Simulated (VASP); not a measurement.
# H (P6_3/mmc) in VASP: relaxation of cell and atoms with PBE

Aim: the relaxation of cell and atoms of H with PBE.

Everything below comes from runs of VASP 6.6.1. Logs are shortened: lines on timing, memory, paths and dates and some standing lists are left out, and cuts for length are marked.

### Step 1. The cell of the first run

It takes space group P6_3/mmc (No. 194, hexagonal). The conventional cell has a = 3.840 Å, b = 3.840 Å, c = 5.047 Å, α = 90.00°, β = 90.00°, γ = 120.00°. H (site symmetry 3m) has 1 H at 0.74 Å within 1.0 Å.

### Step 2. Relaxation of cell and atoms, PBE

The input, INCAR:

```
PREC = Accurate
ENCUT = 1230
EDIFF = 1E-7
ISMEAR = 0
SIGMA = 0.02
LREAL = False
LASPH = True
NELM = 120
ALGO = Normal
ISIF = 3
LWAVE = False
LCHARG = False
GGA = PE
IBRION = 2
NSW = 100
EDIFFG = -0.005
GGA_COMPAT = False
NELMIN = 4
```

The input, KPOINTS:

```
Automatic mesh
0
Gamma
  9 9 6
```

The input, POSCAR:

```
H
1.0
    3.8401304226      0.0000000000      0.0000000000
   -1.9200652113      3.3256504998      0.0000000000
    0.0000000000      0.0000000000      5.0466615500
H
4
Direct
    0.3333333300      0.6666666700      0.1764958800
    0.6666666700      0.3333333300      0.6764958800
    0.6666666700      0.3333333300      0.8235041200
    0.3333333300      0.6666666700      0.3235041200
```

Potentials or basis: VASP PAW PBE potentials, release 64 (H_h).

The run is started by

```bash
cat potpaw_PBE.64/H_h/POTCAR > POTCAR
mpirun -np 1 vasp_std > vasp.out
```

OUTCAR:

```text
PREC = Accurate
   ENCUT = 1230
   EDIFF = 1E-7
   ISMEAR = 0
   LREAL = False
   LASPH = True
   NELM = 120
   ISIF = 3
   GGA = PE
   IBRION = 2
   NSW = 100
   EDIFFG = -0.005
   NELMIN = 4

 ion  position               nearest neighbor table
   1  0.333  0.667  0.176-   4 0.74
   2  0.667  0.333  0.676-   3 0.74
   3  0.667  0.333  0.824-   2 0.74
   4  0.333  0.667  0.324-   1 0.74

  LATTYP: Found a hexagonal cell.
 ALAT       =     3.8401304226
 C/A-ratio  =     1.3141901432

  Lattice vectors:

 A1 = (   3.8401304226,   0.0000000000,   0.0000000000)
 A2 = (  -1.9200652113,   3.3256504998,   0.0000000000)
 A3 = (   0.0000000000,   0.0000000000,   5.0466615500)

Analysis of symmetry for initial positions (statically):
=====================================================================
 Subroutine PRICEL returns:
 Original cell was already a primitive cell.

 Routine SETGRP: Setting up the symmetry group for a
 hexagonal supercell.

 Subroutine GETGRP returns: Found 24 space group operations
 (whereof 12 operations were pure point group operations)
 out of a pool of 24 trial point group operations.

The static configuration has the point symmetry D_3d.
 The point group associated with its full space group is D_6h.

Analysis of symmetry for dynamics (positions and initial velocities):
=====================================================================
 Subroutine PRICEL returns:
 Original cell was already a primitive cell.

 Routine SETGRP: Setting up the symmetry group for a
 hexagonal supercell.

 Subroutine GETGRP returns: Found 24 space group operations
 (whereof 12 operations were pure point group operations)
 out of a pool of 24 trial point group operations.

The dynamic configuration has the point symmetry D_3d.
 The point group associated with its full space group is D_6h.

 Subroutine INISYM returns: Found 24 space group operations
 (whereof 12 operations are pure point group operations),
 and found     1 'primitive' translations

----------------------------------------------------------------------------------------

                                     Primitive cell

  volume of cell :      64.4506

  direct lattice vectors                    reciprocal lattice vectors
[... 94 lines left out ...]
   NSW    =    100    number of steps for IOM
   IBRION =      2    ionic relax: 0-MD 1-quasi-New 2-CG
   NFREE  =      1    steps in history (QN), initial steepest desc. (CG)
   ISIF   =      3    stress and relaxation
   ISYM   =      2    0-nonsym 1-usesym 2-fastsym
   POTIM  = 0.5000    time-step for ionic-motion
   TEBEG  =    0.0;   TEEND  =   0.0 temperature during run
   PSTRESS=    0.0 pullay stress
   NELECT =       4.0000    total number of electrons
   NUPDOWN=      -1.0000    fix difference up-down
   EMIN   =  10.00;   EMAX   =-10.00  energy-range for DOS
   EFERMI =   0.00;   METHOD = LEGACY
   ISMEAR =     0;   SIGMA  =   0.02  broadening in eV -4-tet -1-fermi 0-gaus
   EFERMI_NEDOS =   21; number of points for ismear=-14 and -15
   IALGO  =     38    algorithm
   IMIX   =      4    mixing-type and parameters
     AMIX     =   0.40;   BMIX     =  1.00
     AMIX_MAG =   1.60;   BMIX_MAG =  1.00
  volume/ion in A,a.u.               =      16.11       108.73
  Fermi-wavevector in a.u.,A,eV,Ry     =   0.648165  1.224855  5.716059  0.420119
  Thomas-Fermi vector in A             =   1.716710
   LORBIT       =      0    0 simple, 1 ext, 2 COOP (PROOUT), +10 PAW based schemes
   GGA     = PE    functional components
   LHFCALC =     F    Hartree Fock is set to
   AEXX    =    0.0000 exact exchange contribution
   IVDW    =     0    specifies the selected vdW correction
   LEPSILON=     F    determine dielectric tensor
   LRPA    =     F    only Hartree local field effects (RPA)
 conjugate gradient relaxation of ions
 non-spin polarized calculation
 Gauss-broadening in eV      SIGMA  =   0.02
  energy-cutoff  :     1230.00
  volume of cell :       64.45
 maximum number of plane-waves:      6337
 NGX is ok and might be reduce to    48

--------------------------------------- Ionic step        1  -------------------------------------------

 number of electron       4.0000000 magnetization

 Free energy of the ion-electron system (eV)
  ---------------------------------------------------
  ext. energy  EPLUGINS =         0.00000000
  ---------------------------------------------------
  free energy    TOTEN  =       -13.57421353 eV

  energy without entropy =      -13.57421353  energy(sigma->0) =      -13.57421353

------------------------ aborting loop because EDIFF is reached ----------------------------------------

  FORCE on cell =-STRESS in cart. coord.  units (eV):
  Direction    XX          YY          ZZ          XY          YZ          ZX
  --------------------------------------------------------------------------------------
  -------------------------------------------------------------------------------------
  Total        0.0089050      0.0089050      0.4679380      0.0000000     -0.0000000      0.0000000
  in kB        0.2213691      0.2213691     11.6324758      0.0000000     -0.0000000      0.0000000
  external PRESSURE =       4.0250713 kB  Pullay stress =       0.0000000 kB
[... 63 lines left out ...]
--------------------------------------- Ionic step        3  -------------------------------------------

 number of electron       4.0000000 magnetization

 Free energy of the ion-electron system (eV)
  ---------------------------------------------------
  ext. energy  EPLUGINS =         0.00000000
  ---------------------------------------------------
  free energy    TOTEN  =       -13.57689272 eV

  energy without entropy =      -13.57689272  energy(sigma->0) =      -13.57689272

 E-fermi :  -8.7665     XC(G=0):  -4.5746

 val. band max:       -8.8808966058   @ k =   0.0000   0.0000   0.0000
 cond. band min:       0.4090534641   @ k =   0.0000   0.0000   0.0000
 fundamental gap:      9.2899500699
 Fermi energy:        -8.7664703748

 k-point     1 :       0.0000    0.0000    0.0000
  band No.  band energies     occupation
      1     -10.2924      2.00000
      2      -8.8809      2.00000
      3       0.4091      0.00000
      4       3.0745      0.00000
      5       6.1344      0.00000
      6       7.6012      0.00000
[... 199 lines left out ...]
 k-point    24 :       0.3333    0.3333    0.1667
  band No.  band energies     occupation
      1      -9.2769      2.00000
      2      -9.2769      2.00000
      3       1.7864      0.00000
      4       2.3955      0.00000
      5       2.3955      0.00000
      6       5.1112      0.00000

 [... further k-points ...]
[... 5 lines left out ...]
  --------------------------------------------------------------------------------------
  -------------------------------------------------------------------------------------
  Total        0.0096873      0.0096873      0.0043129     -0.0000000      0.0000000      0.0000000
  in kB        0.2404535      0.2404535      0.1070540     -0.0000000      0.0000000      0.0000000
  external PRESSURE =       0.1959870 kB  Pullay stress =       0.0000000 kB
[... 19 lines left out ...]
  FREE ENERGIE OF THE ION-ELECTRON SYSTEM (eV)
  ---------------------------------------------------
  free  energy   TOTEN  =       -13.5768927168 eV

  energy  without entropy=      -13.5768927168  energy(sigma->0) =      -13.57689272

 reached required accuracy - stopping structural energy minimisation
```

CONTCAR:

```text
H
   1.00000000000000
     3.8402364429560936   -0.0000000000000000    0.0000000000000000
    -1.9201182214780468    3.3257423161216937   -0.0000000000000000
     0.0000000000000000   -0.0000000000000000    5.0539830931593510
  H
     4
Direct
     0.3333333300000021    0.6666666699999979    0.1757264093859707
     0.6666666699999979    0.3333333300000021    0.6757264093859706
     0.6666666699999979    0.3333333300000021    0.8242735906140294
     0.3333333300000021    0.6666666699999979    0.3242735906140293

  0.00000000E+00  0.00000000E+00  0.00000000E+00
  0.00000000E+00  0.00000000E+00  0.00000000E+00
  0.00000000E+00  0.00000000E+00  0.00000000E+00
  0.00000000E+00  0.00000000E+00  0.00000000E+00
```

It took 1.8 min on 1 thread of AMD EPYC 7R13 (Zen 3), shared host; peak memory 0.34 GiB.

Results:

| Property | Result |
| --- | --- |
| Free energy | -13.5769 eV |
| Relaxed volume | 16.14 Å³/atom |
| Relaxed cell | a = 3.840 Å, b = 3.840 Å, c = 5.054 Å, α = 90.00°, β = 90.00°, γ = 120.00° |
| Space group after relaxing (to 0.1 Å) | P6_3/mmc (No. 194) |
| Energy gained by relaxing | 0.7 meV/atom |
| Ionic steps | 3 |
| Pressure after relaxing | 0.0 GPa |
| Largest force after relaxing | 0.004 eV/Å |
| Band gap on the k mesh | 9.29 eV |

Forces in eV/Å, atoms in the order of the input:
```
H    0.000  0.000  0.004
H    0.000  0.000  0.004
H    0.000  0.000 -0.004
H    0.000  0.000 -0.004
```

The path:
```
step  energy change (eV)  largest force (eV/Å)  pressure (GPa)  volume (Å³)
   1              0.0000                0.3081            0.40        64.45
   2              0.0182                0.8036           -1.00        64.83
   3             -0.0027                0.0044            0.02        64.55
```

Final structure:
```cif
data_structure
_symmetry_space_group_name_H-M 'P 1'
_symmetry_Int_Tables_number 1
_cell_length_a 3.8402
_cell_length_b 3.8402
_cell_length_c 5.0540
_cell_angle_alpha 90.000
_cell_angle_beta 90.000
_cell_angle_gamma 120.000
_cell_volume 64.55
loop_
_atom_site_label
_atom_site_type_symbol
_atom_site_fract_x
_atom_site_fract_y
_atom_site_fract_z
_atom_site_occupancy
H1 H 0.33333 0.66667 0.17573 1
H2 H 0.66667 0.33333 0.67573 1
H3 H 0.66667 0.33333 0.82427 1
H4 H 0.33333 0.66667 0.32427 1
```

Caveat: this functional lacks dispersion, which holds the molecules together, so the pressure and a relaxed volume are unreliable. A k mesh can miss the band edges.
